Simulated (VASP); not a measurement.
Here is a VASP 6.6.1 calculation.

INCAR

```
ALGO     = Normal         # electronic algorithm
EDIFF    = 1E-6           # SCF threshold, eV
ENCUT    = 500            # plane-wave cutoff, eV
GGA      = PE             # functional
GGA_COMPAT= False        
ISIF     = 2              # what is computed and relaxed
ISMEAR   = -1             # smearing method
ISYM     = 0            
LASPH    = True           # aspherical terms in the spheres
LCHARG   = False          # write CHGCAR
LREAL    = False          # projectors in reciprocal space
LWAVE    = False          # write WAVECAR
NBANDS   = 26             # bands
NELM     = 120            # most SCF steps
PREC     = Accurate       # precision mode
SIGMA    = 0.1            # smearing width, eV
```

KPOINTS

```
k-points
0
Gamma
  3 3 3
```

The input POSCAR:

```
GaSiTe3
1.0
    3.4282730000      5.9379420000      0.0000000000
   -3.4282730000      5.9379420000      0.0000000000
    0.0000000000      0.0000000000      6.9140000000
Ga Si Te
1 1 3
Direct
    0.3333000000      0.3334000000      0.4999000000
    0.0000000000      0.0000000000      0.3382000000
    0.0000000000      0.6601000000      0.2340300000
    0.3399000000      0.0000000000      0.2340300000
    0.6601000000      0.3399000000      0.2340300000
```

Potentials or basis: VASP PAW PBE potentials, release 64 (Ga_d, Si, Te).

Run with:

```console
$ cat potpaw_PBE.64/Ga_d/POTCAR potpaw_PBE.64/Si/POTCAR potpaw_PBE.64/Te/POTCAR > POTCAR
$ mpirun -np 1 vasp_std > vasp.out
```

Question: What does it give for the largest force?

Answer: 0.789 eV/Å.

Question: Predict the pressure.

Answer: 0.3 GPa.

Forces on the atoms (eV/Å):
```
Ga   0.001  0.000 -0.225
Si   0.000  0.000 -0.789
Te   0.207 -0.401  0.338
Te   0.243  0.380  0.338
Te  -0.451  0.021  0.338
```

The PBE single point behind this (5 atoms in its input) took 1.7 min of wall time on one MPI rank of Intel Xeon Platinum 8488C (Sapphire Rapids). The host was shared with other jobs.
